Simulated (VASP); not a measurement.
# Au (Cmcm) in VASP: relaxation of shape and atoms at fixed volume with r2SCAN

Aim: the relaxation of shape and atoms at fixed volume of Au with r2SCAN.

Program: VASP 6.6.1. These are calculated values, not measurements. Logs are shortened: lines on timing, memory, paths and dates and some standing lists are left out, and cuts for length are marked.

## Step 1: The cell of the first run

It takes space group Cmcm (No. 63, orthorhombic). The conventional cell has a = 2.739 Å, b = 4.877 Å, c = 4.636 Å, α = 90.00°, β = 90.00°, γ = 90.00°. Within 3.6 Å of Au (site symmetry m2m) lie 12 Au at 2.74 to 2.82 Å.

## Step 2: Relaxation of shape and atoms at fixed volume, r2SCAN (15.48 Å³/atom)

POSCAR reads:

```
Au
1.0
    1.3692825034     -2.4384760596      0.0000000000
    1.3692825034      2.4384760596      0.0000000000
    0.0000000000      0.0000000000      4.6360922894
Au
2
Direct
    0.6630014288      0.3369985712      0.2500000000
    0.3369985712      0.6630014288      0.7500000000
```

INCAR.step1 reads:

```
ALGO     = Normal         # electronic algorithm
EDIFF    = 1E-4           # SCF threshold, eV
ENCUT    = 600            # plane-wave cutoff, eV
GGA      = PE             # functional
ISMEAR   = 0              # smearing method
KPAR     = 4            
LASPH    = True           # aspherical terms in the spheres
LCHARG   = False          # write CHGCAR
LREAL    = False          # projectors in reciprocal space
LWAVE    = True           # write WAVECAR
NELM     = 60             # most SCF steps
PREC     = Accurate       # precision mode
SIGMA    = 0.1            # smearing width, eV
```

INCAR.step2 reads:

```
ALGO     = Normal         # electronic algorithm
EDIFF    = 1E-6           # SCF threshold, eV
EDIFFG   = -0.01          # ionic threshold
ENCUT    = 600            # plane-wave cutoff, eV
IBRION   = 2              # ionic algorithm
ISIF     = 4              # what is computed and relaxed
ISMEAR   = 0              # smearing method
ISTART   = 1            
KPAR     = 4            
LASPH    = True           # aspherical terms in the spheres
LCHARG   = False          # write CHGCAR
LMIXTAU  = True         
LREAL    = False          # projectors in reciprocal space
LWAVE    = False          # write WAVECAR
METAGGA  = R2SCAN         # meta-GGA
NELM     = 60             # most SCF steps
NSW      = 50             # ionic steps
PREC     = Accurate       # precision mode
SIGMA    = 0.1            # smearing width, eV
```

KPOINTS reads:

```
k-points
0
Gamma
  16 16 10
```

Potentials or basis: VASP PAW PBE potentials, release 64 (Au).

Run with:

```bash
cat potpaw_PBE.64/Au/POTCAR > POTCAR
cp INCAR.step1 INCAR
mpirun -np 4 vasp_std > vasp.out
cp INCAR.step2 INCAR
mpirun -np 4 vasp_std > vasp.out
```

OUTCAR:

```text
EDIFF = 1E-6
   EDIFFG = -0.01
   ENCUT = 600
   IBRION = 2
   ISIF = 4
   ISMEAR = 0
   ISTART = 1
   LASPH = True
   LREAL = False
   METAGGA = R2SCAN
   NELM = 60
   NSW = 50
   PREC = Accurate

 ion  position               nearest neighbor table
   1  0.663  0.337  0.250-   2 2.81   2 2.81   2 2.82   2 2.82   2 2.82   2 2.82
   2  0.337  0.663  0.750-   1 2.81   1 2.81   1 2.82   1 2.82   1 2.82   1 2.82

  LATTYP: Found a base centered orthorhombic cell.
 ALAT       =     2.7385650068
 B/A-ratio  =     1.7808421955
 C/A-ratio  =     1.6928910863

  Lattice vectors:

 A1 = (   1.3692825034,  -2.4384760596,   0.0000000000)
 A2 = (   1.3692825034,   2.4384760596,   0.0000000000)
 A3 = (   0.0000000000,   0.0000000000,   4.6360922894)

Analysis of symmetry for initial positions (statically):
=====================================================================
 Subroutine PRICEL returns:
 Original cell was already a primitive cell.

 Routine SETGRP: Setting up the symmetry group for a
 base centered orthorhombic supercell.

 Subroutine GETGRP returns: Found  8 space group operations
 (whereof  4 operations were pure point group operations)
 out of a pool of  8 trial point group operations.

The static configuration has the point symmetry C_2h.
 The point group associated with its full space group is D_2h.

Analysis of symmetry for dynamics (positions and initial velocities):
=====================================================================
 Subroutine PRICEL returns:
 Original cell was already a primitive cell.

 Routine SETGRP: Setting up the symmetry group for a
 base centered orthorhombic supercell.

 Subroutine GETGRP returns: Found  8 space group operations
 (whereof  4 operations were pure point group operations)
 out of a pool of  8 trial point group operations.

The dynamic configuration has the point symmetry C_2h.
 The point group associated with its full space group is D_2h.

 Subroutine INISYM returns: Found  8 space group operations
 (whereof  4 operations are pure point group operations),
 and found     1 'primitive' translations

----------------------------------------------------------------------------------------

                                     Primitive cell

  volume of cell :      30.9595

  direct lattice vectors                    reciprocal lattice vectors
     1.369282503 -2.438476060  0.000000000     0.365154743 -0.205046098  0.000000000
     1.369282503  2.438476060  0.000000000     0.365154743  0.205046098  0.000000000
     0.000000000  0.000000000  4.636092289     0.000000000  0.000000000  0.215698898

  length of vectors
     2.796622976  2.796622976  4.636092289     0.418786208  0.418786208  0.215698898

  position of ions in fractional coordinates (direct lattice)
     0.663001429  0.336998571  0.250000000
     0.336998571  0.663001429  0.750000000

  ion indices of the primitive-cell ions
   primitive index   ion index
                 1           1
                 2           2

----------------------------------------------------------------------------------------

 KPOINTS: k-points

Automatic generation of k-mesh.
 Grid dimensions read from file:
 generate k-points for:   16   16   10

 Generating k-lattice:

  Cartesian coordinates                     Fractional coordinates (reciprocal lattice)
     0.022822171 -0.012815381  0.000000000     0.062500000  0.000000000  0.000000000
     0.022822171  0.012815381  0.000000000     0.000000000  0.062500000  0.000000000
     0.000000000  0.000000000  0.021569890     0.000000000  0.000000000  0.100000000

  Length of vectors
     0.026174138  0.026174138  0.021569890

  Shift w.r.t. Gamma in fractional coordinates (k-lattice)
     0.000000000  0.000000000  0.000000000

 Subroutine IBZKPT returns following result:
 ===========================================

 Found    438 irreducible k-points:

 Following reciprocal coordinates:
            Coordinates               Weight
  0.000000  0.000000  0.000000      1.000000
  0.062500  0.000000  0.000000      4.000000
  0.125000  0.000000  0.000000      4.000000
  0.187500 -0.000000  0.000000      4.000000
  0.250000  0.000000  0.000000      4.000000
[... 35 lines left out ...]
   LASPH  =      T    aspherical Exc in radial PAW
   ENCUT  =  600.0 eV  44.10 Ry    6.64 a.u.   5.59  5.59  9.26*2*pi/ulx,y,z
   NELM   =     60;   NELMIN=  2; NELMDL=  0     # of ELM steps
   EDIFF  = 0.1E-05   stopping-criterion for ELM
   LREAL  =      F    real-space projection
   EDIFFG = -.1E-01   stopping-criterion for IOM
   NSW    =     50    number of steps for IOM
   IBRION =      2    ionic relax: 0-MD 1-quasi-New 2-CG
   NFREE  =      1    steps in history (QN), initial steepest desc. (CG)
   ISIF   =      4    stress and relaxation
   ISYM   =      2    0-nonsym 1-usesym 2-fastsym
   POTIM  = 0.5000    time-step for ionic-motion
   TEBEG  =    0.0;   TEEND  =   0.0 temperature during run
   PSTRESS=    0.0 pullay stress
   NELECT =      22.0000    total number of electrons
   NUPDOWN=      -1.0000    fix difference up-down
   EMIN   =  10.00;   EMAX   =-10.00  energy-range for DOS
   EFERMI =   0.00;   METHOD = LEGACY
   ISMEAR =     0;   SIGMA  =   0.10  broadening in eV -4-tet -1-fermi 0-gaus
   EFERMI_NEDOS =   21; number of points for ismear=-14 and -15
   IALGO  =     38    algorithm
   IMIX   =      4    mixing-type and parameters
     AMIX     =   0.40;   BMIX     =  1.00
     AMIX_MAG =   1.60;   BMIX_MAG =  1.00
  volume/ion in A,a.u.               =      15.48       104.46
  Fermi-wavevector in a.u.,A,eV,Ry     =   1.460891  2.760684 29.037593  2.134203
  Thomas-Fermi vector in A             =   2.577287
   LORBIT       =      0    0 simple, 1 ext, 2 COOP (PROOUT), +10 PAW based schemes
   METAGGA = R2SCAN    functional components
   LHFCALC =     F    Hartree Fock is set to
   AEXX    =    0.0000 exact exchange contribution
   IVDW    =     0    specifies the selected vdW correction
   LEPSILON=     F    determine dielectric tensor
   LRPA    =     F    only Hartree local field effects (RPA)
 conjugate gradient relaxation of ions
 non-spin polarized calculation
 Gauss-broadening in eV      SIGMA  =   0.10
  energy-cutoff  :      600.00
  volume of cell :       30.96
 maximum number of plane-waves:      1067
   NGX = 11   NGY = 11   NGZ = 19

--------------------------------------- Ionic step        1  -------------------------------------------

 number of electron      22.0000001 magnetization

 Free energy of the ion-electron system (eV)
  ---------------------------------------------------
  ext. energy  EPLUGINS =         0.00000000
  ---------------------------------------------------
  free energy    TOTEN  =      -100.84137627 eV

  energy without entropy =     -100.83855737  energy(sigma->0) =     -100.83996682

------------------------ aborting loop because EDIFF is reached ----------------------------------------

  FORCE on cell =-STRESS in cart. coord.  units (eV):
  Direction    XX          YY          ZZ          XY          YZ          ZX
  --------------------------------------------------------------------------------------
  -------------------------------------------------------------------------------------
  Total        5.6357472      5.5012669      5.5012373      0.0000000      0.0000000      0.0000000
  in kB      291.6543522    284.6948943    284.6933574      0.0000000      0.0000000      0.0000000
  external PRESSURE =     287.0142013 kB  Pullay stress =       0.0000000 kB

 VOLUME and BASIS-vectors are now :
 -----------------------------------------------------------------------------
  energy-cutoff  :      600.00
  volume of cell :       30.96
      direct lattice vectors                 reciprocal lattice vectors
     1.369282503 -2.438476060  0.000000000     0.365154743 -0.205046098  0.000000000
     1.369282503  2.438476060  0.000000000     0.365154743  0.205046098  0.000000000
     0.000000000  0.000000000  4.636092289     0.000000000  0.000000000  0.215698898

 POSITION                                       TOTAL-FORCE (eV/Angst)
 -----------------------------------------------------------------------------------
      1.36928     -0.79495      1.15902         0.000000     -0.000542      0.000000
      1.36928      0.79495      3.47707         0.000000      0.000542     -0.000000
 -----------------------------------------------------------------------------------
    total drift:                                0.000000      0.000000     -0.000000

  FREE ENERGIE OF THE ION-ELECTRON SYSTEM (eV)
  ---------------------------------------------------
  free  energy   TOTEN  =      -100.8413762736 eV

  energy  without entropy=     -100.8385573688  energy(sigma->0) =     -100.83996682

--------------------------------------- Ionic step        2  -------------------------------------------

 number of electron      22.0000001 magnetization

 Free energy of the ion-electron system (eV)
  ---------------------------------------------------
  ext. energy  EPLUGINS =         0.00000000
  ---------------------------------------------------
  free energy    TOTEN  =      -100.84153255 eV

  energy without entropy =     -100.83848940  energy(sigma->0) =     -100.84001097

 E-fermi :  11.0021     XC(G=0): -14.3229

 val. band max:       10.9969306944   @ k =   0.5000   0.1250   0.3000
 cond. band min:      11.0036878394   @ k =   0.5000   0.5000   0.2000
 fundamental gap:      0.0067571450
 Fermi energy:        11.0021454830

 k-point     1 :       0.0000    0.0000    0.0000
  band No.  band energies     occupation
      1      -0.1940      2.00000
      2       2.3657      2.00000
      3       5.3005      2.00000
      4       5.3957      2.00000
      5       5.8133      2.00000
      6       5.8598      2.00000
      7       6.1576      2.00000
      8       6.6623      2.00000
      9       6.8866      2.00000
     10       8.4480      2.00000
     11       8.5274      2.00000
     12       9.5691      2.00000
     13      14.4162      0.00000
     14      26.2599      0.00000
[... 401 lines left out ...]
      2       2.4783      2.00000
      3       5.1527      2.00000
      4       5.5149      2.00000
      5       5.8391      2.00000
      6       5.9066      2.00000
      7       6.2451      2.00000
      8       6.5608      2.00000
      9       6.8239      2.00000
     10       7.8545      2.00000
     11       8.4800      2.00000
     12      10.4020      2.00000
     13      14.4082      0.00000
     14      26.3126      0.00000
     15      27.8796      0.00000

 [... further k-points ...]

------------------------ aborting loop because EDIFF is reached ----------------------------------------

  FORCE on cell =-STRESS in cart. coord.  units (eV):
  Direction    XX          YY          ZZ          XY          YZ          ZX
  --------------------------------------------------------------------------------------
  -------------------------------------------------------------------------------------
  Total        5.5486491      5.5236501      5.5444900      0.0000000      0.0000000      0.0000000
  in kB      287.1469574    285.8532399    286.9317195      0.0000000      0.0000000      0.0000000
  external PRESSURE =     286.6439723 kB  Pullay stress =       0.0000000 kB

 VOLUME and BASIS-vectors are now :
 -----------------------------------------------------------------------------
  energy-cutoff  :      600.00
  volume of cell :       30.96
      direct lattice vectors                 reciprocal lattice vectors
     1.372245591 -2.435842812 -0.000000000     0.364366265 -0.205267761  0.000000000
     1.372245591  2.435842812  0.000000000     0.364366265  0.205267761 -0.000000000
     0.000000000  0.000000000  4.631082571     0.000000000 -0.000000000  0.215932233

 POSITION                                       TOTAL-FORCE (eV/Angst)
 -----------------------------------------------------------------------------------
      1.37225     -0.79412      1.15777         0.000000     -0.005030     -0.000000
      1.37225      0.79412      3.47331         0.000000      0.005030      0.000000
 -----------------------------------------------------------------------------------
    total drift:                                0.000000      0.000000      0.000000

  FREE ENERGIE OF THE ION-ELECTRON SYSTEM (eV)
  ---------------------------------------------------
  free  energy   TOTEN  =      -100.8415325483 eV

  energy  without entropy=     -100.8384893971  energy(sigma->0) =     -100.84001097

 reached required accuracy - stopping structural energy minimisation
```

Wall time 7.9 min (4 MPI ranks of Oxide Virtual Turin-like, shared host); peak memory 0.32 GiB.

Results:

```
Free energy                  : -100.8415 eV
Energy gained by relaxing    : 0.1 meV/atom
Ionic steps                  : 2
Pressure after relaxing      : 28.7 GPa
Largest force after relaxing : 0.005 eV/Å
Band gap on the k mesh       : zero (bands 11 and 12 overlap by 7.54 eV)
```

Forces on the atoms (eV/Å):
```
Au   0.000 -0.005  0.000
Au   0.000  0.005  0.000
```

Stress tensor (GPa, compression positive):
```
28.71  0.00  0.00
 0.00 28.59  0.00
 0.00  0.00 28.69
```

The path:
| step | energy change (eV) | largest force (eV/Å) | pressure (GPa) | volume (Å³) |
| --- | --- | --- | --- | --- |
| 1 | 0.0000 | 0.0005 | 28.70 | 30.96 |
| 2 | -0.0002 | 0.0050 | 28.66 | 30.96 |

Final structure:
```
Au
1.0
     1.37225   -2.43584    0.00000
     1.37225    2.43584    0.00000
     0.00000    0.00000    4.63108
Au
2
Direct
  0.66301 0.33699 0.25000
  0.33699 0.66301 0.75000
```

Caveat: the PAW data sets were made with another functional, which shifts forces and pressure a little; spin-orbit coupling is left out, which moves the levels of the heavy elements.
